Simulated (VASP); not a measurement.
# FeO (Fm-3m) in VASP: notebook

Aim: see how the results for FeO move with the level of theory and the settings. Levels: PBEsol+U, RPBE+D4+U. Tasks: single point.

All numbers are computed with VASP 6.6.1; they aren't measurements. Logs are shortened: lines on timing, memory, paths and dates and some standing lists are left out, and cuts for length are marked.

## (1) The cell of the first run

The structure is cubic, space group Fm-3m (No. 225). The conventional cell has a = 4.338 Å, b = 4.338 Å, c = 4.338 Å, α = 90.00°, β = 90.00°, γ = 90.00°. Fe (site symmetry m-3m) has 6 O at 2.17 Å within 2.9 Å. Within 2.9 Å of O (site symmetry m-3m) lie 6 Fe at 2.17 Å.

## (2) Single point, PBEsol+U, collinear spin, ferromagnetic start (10.20 Å³/atom)

The input, INCAR:

```
PREC = Accurate
ENCUT = 600
EDIFF = 1E-6
ISMEAR = 0
SIGMA = 0.05
LREAL = False
LASPH = True
NELM = 200
ALGO = Normal
ISIF = 2
LWAVE = False
LCHARG = False
ISPIN = 2
MAGMOM = 3.84 0.23
LORBIT = 11
LMAXMIX = 4
LDAU = True
LDAUTYPE = 2
LDAUL = 2 -1
LDAUU = 4 0
LDAUJ = 0 0
LDAUPRINT = 1
GGA = PS
NBANDS = 18
GGA_COMPAT = False
```

The input, KPOINTS:

```
Automatic mesh
0
Gamma
  10 10 10
```

The input, POSCAR:

```
FeO
1.0
    0.0000000000      2.1688074559      2.1688074559
    2.1688074559      0.0000000000      2.1688074559
    2.1688074559      2.1688074559      0.0000000000
Fe O
1 1
Direct
    0.0000000000      0.0000000000      0.0000000000
    0.5000000000      0.5000000000      0.5000000000
```

Potentials or basis: VASP PAW PBE potentials, release 64 (Fe, O).

Started as:

```console
$ cat potpaw_PBE.64/Fe/POTCAR potpaw_PBE.64/O/POTCAR > POTCAR
$ mpirun -np 1 vasp_std > vasp.out
```

OUTCAR:

```text
PREC = Accurate
   ENCUT = 600
   EDIFF = 1E-6
   ISMEAR = 0
   LREAL = False
   LASPH = True
   NELM = 200
   ISIF = 2
   ISPIN = 2
   LORBIT = 11
   GGA = PS

 ion  position               nearest neighbor table
   1  0.000  0.000  0.000-   2 2.17   2 2.17   2 2.17   2 2.17   2 2.17   2 2.17
   2  0.500  0.500  0.500-   1 2.17   1 2.17   1 2.17   1 2.17   1 2.17   1 2.17

  LATTYP: Found a face centered cubic cell.
 ALAT       =     4.3376149118

  Lattice vectors:

 A1 = (   0.0000000000,   2.1688074559,   2.1688074559)
 A2 = (   2.1688074559,   0.0000000000,   2.1688074559)
 A3 = (   2.1688074559,   2.1688074559,   0.0000000000)

Analysis of symmetry for initial positions (statically):
=====================================================================
 Subroutine PRICEL returns:
 Original cell was already a primitive cell.

 Routine SETGRP: Setting up the symmetry group for a
 face centered cubic supercell.

 Subroutine GETGRP returns: Found 48 space group operations
 (whereof 48 operations were pure point group operations)
 out of a pool of 48 trial point group operations.

The static configuration has the point symmetry O_h .

Analysis of symmetry for dynamics (positions and initial velocities):
=====================================================================
 Subroutine PRICEL returns:
 Original cell was already a primitive cell.

 Routine SETGRP: Setting up the symmetry group for a
 face centered cubic supercell.

 Subroutine GETGRP returns: Found 48 space group operations
 (whereof 48 operations were pure point group operations)
 out of a pool of 48 trial point group operations.

The dynamic configuration has the point symmetry O_h .

Analysis of structural, dynamic, and magnetic symmetry:
=====================================================================
 Subroutine PRICEL returns:
 Original cell was already a primitive cell.

 Routine SETGRP: Setting up the symmetry group for a
[... 173 lines left out ...]
  o =  0.3122  v =  0.0000  0.0000  0.0000  0.0000  0.0000 -0.0000 -0.0068 -0.0000  1.0000 -0.0000      0.0000  0.0000  0.0000  0.0000  0.0000  0.0000  0.0000  0.0000  0.0000  0.0000
  o =  0.3122  v =  0.0000  0.0000  0.0000  0.0000  0.0000  0.0000 -1.0000  0.0000 -0.0068 -0.0000      0.0000  0.0000  0.0000  0.0000  0.0000  0.0000  0.0000  0.0000  0.0000  0.0000
  o =  0.3122  v =  0.0000  0.0000  0.0000  0.0000  0.0000  1.0000  0.0000 -0.0000  0.0000  0.0000      0.0000  0.0000  0.0000  0.0000  0.0000  0.0000  0.0000  0.0000  0.0000  0.0000
  o =  0.9668  v =  1.0000  0.0000  0.0000  0.0000  0.0000  0.0000  0.0000  0.0000  0.0000  0.0000      0.0000  0.0000  0.0000  0.0000  0.0000  0.0000  0.0000  0.0000  0.0000  0.0000
  o =  0.9668  v =  0.0000 -0.9876 -0.0000 -0.1569 -0.0000  0.0000  0.0000  0.0000  0.0000  0.0000      0.0000  0.0000  0.0000  0.0000  0.0000  0.0000  0.0000  0.0000  0.0000  0.0000
  o =  0.9668  v =  0.0000 -0.1569  0.0000  0.9876  0.0000  0.0000  0.0000  0.0000  0.0000  0.0000      0.0000  0.0000  0.0000  0.0000  0.0000  0.0000  0.0000  0.0000  0.0000  0.0000
  o =  1.0130  v =  0.0000  0.0000 -0.0537  0.0000 -0.9986  0.0000  0.0000  0.0000  0.0000  0.0000      0.0000  0.0000  0.0000  0.0000  0.0000  0.0000  0.0000  0.0000  0.0000  0.0000
  o =  1.0130  v =  0.0000 -0.0000  0.9986 -0.0000 -0.0537  0.0000  0.0000  0.0000  0.0000  0.0000      0.0000  0.0000  0.0000  0.0000  0.0000  0.0000  0.0000  0.0000  0.0000  0.0000

 number of electron      14.0000000 magnetization       4.0020625

 Free energy of the ion-electron system (eV)
  ---------------------------------------------------
  ext. energy  EPLUGINS =         0.00000000
  ---------------------------------------------------
  free energy    TOTEN  =       -13.83685624 eV

  energy without entropy =      -13.83510204  energy(sigma->0) =      -13.83597914

 E-fermi :   6.3956     XC(G=0): -12.2981

 val. band max:        6.3763169837   @ k =  -0.3000   0.1000   0.0000
 cond. band min:       6.4020151100   @ k =  -0.3000   0.1000   0.0000
 fundamental gap:      0.0256981263
 Fermi energy:         6.3955556236

 spin component 1

 k-point     1 :       0.0000    0.0000    0.0000
  band No.  band energies     occupation
      1     -14.4582      1.00000
      2      -0.0757      1.00000
      3      -0.0757      1.00000
      4      -0.0063      1.00000
      5      -0.0063      1.00000
      6      -0.0063      1.00000
[... 1001 lines left out ...]
     17      34.4950      0.00000
     18      35.6659      0.00000

 [... further k-points ...]

------------------------ aborting loop because EDIFF is reached ----------------------------------------

  FORCE on cell =-STRESS in cart. coord.  units (eV):
  Direction    XX          YY          ZZ          XY          YZ          ZX
  --------------------------------------------------------------------------------------
  -------------------------------------------------------------------------------------
  Total       -1.4984753     -1.4984753     -1.4984753     -0.0000000     -0.0000000      0.0000000
  in kB     -117.6703865   -117.6703865   -117.6703865     -0.0000000     -0.0000000      0.0000000
  external PRESSURE =    -117.6703865 kB  Pullay stress =       0.0000000 kB

 VOLUME and BASIS-vectors are now :
 -----------------------------------------------------------------------------
  energy-cutoff  :      600.00
  volume of cell :       20.40
      direct lattice vectors                 reciprocal lattice vectors
     0.000000000  2.168807456  2.168807456    -0.230541443  0.230541443  0.230541443
     2.168807456  0.000000000  2.168807456     0.230541443 -0.230541443  0.230541443
     2.168807456  2.168807456  0.000000000     0.230541443  0.230541443 -0.230541443

 POSITION                                       TOTAL-FORCE (eV/Angst)
 -----------------------------------------------------------------------------------
      0.00000      0.00000      0.00000         0.000000      0.000000      0.000000
      2.16881      2.16881      2.16881        -0.000000     -0.000000     -0.000000
 -----------------------------------------------------------------------------------
    total drift:                                0.000000      0.000000      0.000000

  FREE ENERGIE OF THE ION-ELECTRON SYSTEM (eV)
  ---------------------------------------------------
  free  energy   TOTEN  =       -13.8368562440 eV

  energy  without entropy=      -13.8351020372  energy(sigma->0) =      -13.83597914

 total charge

# of ion       s       p       d       tot
------------------------------------------
    1        0.293   0.360   6.061   6.714
    2        1.544   3.429   0.000   4.972
--------------------------------------------------
tot          1.837   3.789   6.061  11.686

 magnetization (x)

# of ion       s       p       d       tot
------------------------------------------
    1        0.025   0.019   3.765   3.810
    2        0.021   0.181   0.000   0.203
--------------------------------------------------
tot          0.047   0.201   3.765   4.013
```

Run time: 81 s. Hardware: 1 thread of Intel Xeon (Emerald Rapids), shared host; peak memory 0.19 GiB.

Results:

| Quantity | Value |
| --- | --- |
| Free energy | -13.8369 eV |
| Pressure | -11.8 GPa |
| Band gap on the k mesh | zero (filled and empty bands overlap) |
| Net moment | 4.00 μB per cell |
| Site moments | Fe +3.81; O +0.20 μB |
| Valence electrons inside the program's atomic spheres | Fe 6.71; O 4.97 |

Levels at points of the mesh, in eV from the Fermi level:
Spin up:
| k point | band 7 | band 8 | band 9 | band 10 | band 11 | band 12 |
| --- | --- | --- | --- | --- | --- | --- |
| (0.00, 0.00, 0.00) | -4.06 | -4.06 | -4.06 | -0.56 | 14.73 | 14.90 |
| (0.50, 0.00, 0.00) | -4.66 | -1.87 | -1.87 | 3.41 | 7.70 | 11.70 |
| (0.50, 0.50, 0.00) | -5.46 | -5.25 | -5.25 | 4.42 | 8.13 | 8.91 |
Spin down:
```csv
k point,band 2,band 3,band 4,band 5,band 6,band 7,band 8,band 9
"(0.00, 0.00, 0.00)",-3.64,-3.64,-3.64,-0.72,-0.72,-0.72,0.16,0.95
"(0.50, 0.00, 0.00)",-8.34,-5.18,-5.18,0.42,0.42,0.54,3.23,3.23
"(0.50, 0.50, 0.00)",-7.30,-4.82,-4.82,-2.14,0.75,0.75,1.51,1.80
```

Eigenvalues of the final occupation matrices:
```csv
site,spin,trace,eigenvalues
site 1 d,1,4.93,0.97 0.97 0.97 1.01 1.01
site 1 d,2,1.16,0.11 0.11 0.31 0.31 0.31
```

Caveat: the cell stands under tension; the PAW data sets were made with another functional, which shifts forces and pressure a little; a cell with one magnetic atom can't hold antiferromagnetic order, which such compounds often take. The state reached can hang on the start; a lower one may exist.

## (3) Single point, RPBE+D4+U, collinear spin, ferromagnetic start

This run uses another cell than the first one, of 10.01 Å³/atom.

The input, INCAR:

```
SYSTEM = FeO
ALGO = Normal
EDIFF = 1E-6
ENCUT = 600
GGA = RP
GGA_COMPAT = .FALSE.
ISIF = 2
ISMEAR = 0
ISPIN = 2
IVDW = 13
LASPH = .TRUE.
LCHARG = .FALSE.
LDAU = .TRUE.
LDAUJ = 0 0
LDAUL = 2 -1
LDAUPRINT = 1
LDAUTYPE = 2
LDAUU = 4 0
LMAXMIX = 4
LORBIT = 11
LREAL = .FALSE.
LWAVE = .FALSE.
MAGMOM = 3.83 0
NBANDS = 18
NELM = 200
PREC = Accurate
SIGMA = 0.05
```

The input, KPOINTS:

```
k-points
0
G
  10 10 10
  0 0 0
```

The input, POSCAR:

```
FeO
1.0
    0.0000000000      2.1554001622      2.1554001622
    2.1554001622      0.0000000000      2.1554001622
    2.1554001622      2.1554001622      0.0000000000
Fe O
1 1
Direct
    0.0000000000      0.0000000000      0.0000000000
    0.5000000000      0.5000000000      0.5000000000
```

Potentials or basis: VASP PAW PBE potentials, release 64 (Fe, O).

Started as:

```console
$ cat potpaw_PBE.64/Fe/POTCAR potpaw_PBE.64/O/POTCAR > POTCAR
$ mpirun -np 1 vasp_std > vasp.out
```

OUTCAR:

```text
SYSTEM = FeO
   EDIFF = 1E-6
   ENCUT = 600
   GGA = RP
   ISIF = 2
   ISMEAR = 0
   ISPIN = 2
   IVDW = 13
   LASPH = .TRUE.
   LORBIT = 11
   LREAL = .FALSE.
   NELM = 200
   PREC = Accurate

 ion  position               nearest neighbor table
   1  0.000  0.000  0.000-   2 2.16   2 2.16   2 2.16   2 2.16   2 2.16   2 2.16
   2  0.500  0.500  0.500-   1 2.16   1 2.16   1 2.16   1 2.16   1 2.16   1 2.16

  LATTYP: Found a face centered cubic cell.
 ALAT       =     4.3108003244

  Lattice vectors:

 A1 = (   0.0000000000,   2.1554001622,   2.1554001622)
 A2 = (   2.1554001622,   0.0000000000,   2.1554001622)
 A3 = (   2.1554001622,   2.1554001622,   0.0000000000)

[... 1261 lines left out ...]

 VOLUME and BASIS-vectors are now :
 -----------------------------------------------------------------------------
  energy-cutoff  :      600.00
  volume of cell :       20.03
      direct lattice vectors                 reciprocal lattice vectors
     0.000000000  2.155400162  2.155400162    -0.231975486  0.231975486  0.231975486
     2.155400162  0.000000000  2.155400162     0.231975486 -0.231975486  0.231975486
     2.155400162  2.155400162  0.000000000     0.231975486  0.231975486 -0.231975486

 POSITION                                       TOTAL-FORCE (eV/Angst)
 -----------------------------------------------------------------------------------
      0.00000      0.00000      0.00000         0.000000      0.000000      0.000000
      2.15540      2.15540      2.15540        -0.000000     -0.000000      0.000000
 -----------------------------------------------------------------------------------
    total drift:                                0.000000     -0.000000      0.000000

  FREE ENERGIE OF THE ION-ELECTRON SYSTEM (eV)
  ---------------------------------------------------
  free  energy   TOTEN  =       -13.5878006350 eV

  energy  without entropy=      -13.5860369073  energy(sigma->0) =      -13.58691877

 total charge

# of ion       s       p       d       tot
------------------------------------------
    1        0.290   0.364   6.068   6.722
    2        1.555   3.471   0.000   5.026
--------------------------------------------------
tot          1.844   3.835   6.068  11.748

 magnetization (x)

# of ion       s       p       d       tot
------------------------------------------
    1        0.026   0.019   3.774   3.818
    2        0.022   0.184   0.000   0.206
--------------------------------------------------
tot          0.047   0.203   3.774   4.024
```

Run time: 33 s. Hardware: 1 thread of Intel Xeon 8481C, shared host; peak memory 0.17 GiB.

What came out:

- Free energy: -13.5878 eV
- Pressure: -4.1 GPa
- Band gap on the k mesh: zero (filled and empty bands overlap)
- Net moment: 4.00 μB per cell
- Site moments: Fe +3.82; O +0.21 μB
- Valence electrons inside the program's atomic spheres: Fe 6.72; O 5.03
- Dispersion energy per atom: -0.712 eV

Eigenvalues of the final occupation matrices:
```csv
site,spin,trace,eigenvalues
site 1 d,1,4.93,0.97 0.97 0.97 1.01 1.01
site 1 d,2,1.16,0.11 0.11 0.31 0.31 0.31
```

Caveat: the cell stands under tension; the PAW data sets were made with another functional, which shifts forces and pressure a little; a cell with one magnetic atom can't hold antiferromagnetic order, which such compounds often take.

## (4) Single point, RPBE+D4+U, collinear spin, ferromagnetic start (10.09 Å³/atom)

This run uses another cell than the first one, of 10.09 Å³/atom.

The input, INCAR:

```
PREC = Accurate ; ENCUT = 600
EDIFF = 1E-6 ; ISMEAR = 0
SIGMA = 0.05 ; LREAL = False
LASPH = True ; NELM = 200
ALGO = Normal ; ISIF = 2
LWAVE = False ; LCHARG = False
ISPIN = 2 ; MAGMOM = 3.84 0.22
LORBIT = 11 ; LMAXMIX = 4
LDAU = True ; LDAUTYPE = 2
LDAUL = 2 -1 ; LDAUU = 4 0
LDAUJ = 0 0 ; LDAUPRINT = 1
GGA = RP ; IVDW = 13
NBANDS = 18 ; GGA_COMPAT = False
```

The input, KPOINTS:

```
Automatic mesh
0
Gamma
  10 10 10
```

The input, POSCAR:

```
FeO
1.0
    0.0000000000      2.1609292042      2.1609292042
    2.1609292042      0.0000000000      2.1609292042
    2.1609292042      2.1609292042      0.0000000000
Fe O
1 1
Direct
    0.0000000000      0.0000000000      0.0000000000
    0.5000000000      0.5000000000      0.5000000000
```

Started as:

```console
$ cat potpaw_PBE.64/Fe/POTCAR potpaw_PBE.64/O/POTCAR > POTCAR
$ mpirun -np 1 vasp_std > vasp.out
```

Run time: 41 s. Hardware: 1 thread of Intel Xeon 8481C, shared host; peak memory 0.17 GiB.

The run converged. Its results:

```yaml
Free_energy: -13.5836 eV
Pressure: -5.4 GPa
Band_gap_on_the_k_mesh: zero (filled and empty bands overlap)
Net_moment: 4.00 μB per cell
Site_moments: Fe +3.82; O +0.20 μB
Valence_electrons_inside_the_program's_atomic_spheres: Fe 6.71; O 5.02
Dispersion_energy_per_atom: -0.707 eV
```

Levels at points of the mesh, in eV from the Fermi level:
Spin up:
```
           k point  band 7  band 8  band 9  band 10  band 11  band 12
(0.00, 0.00, 0.00)   -4.08   -4.08   -4.08    -0.37    15.10    15.18
(0.50, 0.00, 0.00)   -4.72   -1.91   -1.91     3.67     7.95    12.02
(0.50, 0.50, 0.00)   -5.55   -5.26   -5.26     4.69     8.40     9.16
```
Spin down:
| k point | band 1 | band 2 | band 3 | band 4 | band 5 | band 6 | band 7 | band 8 | band 9 | band 10 |
| --- | --- | --- | --- | --- | --- | --- | --- | --- | --- | --- |
| (0.00, 0.00, 0.00) | -20.71 | -3.69 | -3.69 | -3.69 | -0.72 | -0.72 | -0.72 | 0.31 | 1.10 | 1.10 |
| (0.50, 0.00, 0.00) | -19.55 | -8.37 | -5.21 | -5.21 | 0.42 | 0.42 | 0.54 | 3.37 | 3.37 | 3.97 |
| (0.50, 0.50, 0.00) | -19.46 | -7.34 | -4.87 | -4.87 | -2.13 | 0.75 | 0.75 | 1.67 | 1.95 | 6.20 |

Eigenvalues of the final occupation matrices:
```
    site  spin  trace               eigenvalues
site 1 d     1   4.93  0.97 0.97 0.97 1.01 1.01
site 1 d     2   1.15  0.11 0.11 0.31 0.31 0.31
```

Caveat: the cell stands under tension; the PAW data sets were made with another functional, which shifts forces and pressure a little; a cell with one magnetic atom can't hold antiferromagnetic order, which such compounds often take.

## (5) The runs side by side

```tsv
level	cell	gap on the mesh (eV)	pressure (GPa)	moment (μB)
PBEsol+U	a = 3.067 Å, angles 60.0°, 2 atoms	none	-11.8	4.00
RPBE+D4+U	a = 3.048 Å, angles 60.0°, 2 atoms	none	-4.1	4.00
RPBE+D4+U	a = 3.056 Å, angles 60.0°, 2 atoms	none	-5.4	4.00
```

Alike in all rows: task single point; potentials or basis VASP PAW PBE potentials, release 64 (Fe, O); spin collinear, ferromagnetic start; Fe d U = 4.0 eV; k mesh 10 × 10 × 10; cutoff (eV) 600; smearing gaussian 0.05 eV.

Caveats: the cell stands under tension; the PAW data sets were made with another functional, which shifts forces and pressure a little; a cell with one magnetic atom can't hold antiferromagnetic order, which such compounds often take.

Total energies depend on the potentials used, so only differences within one code and one set of settings carry meaning.

The gap in the log of VASP goes by the Fermi energy; the results here count the filled bands.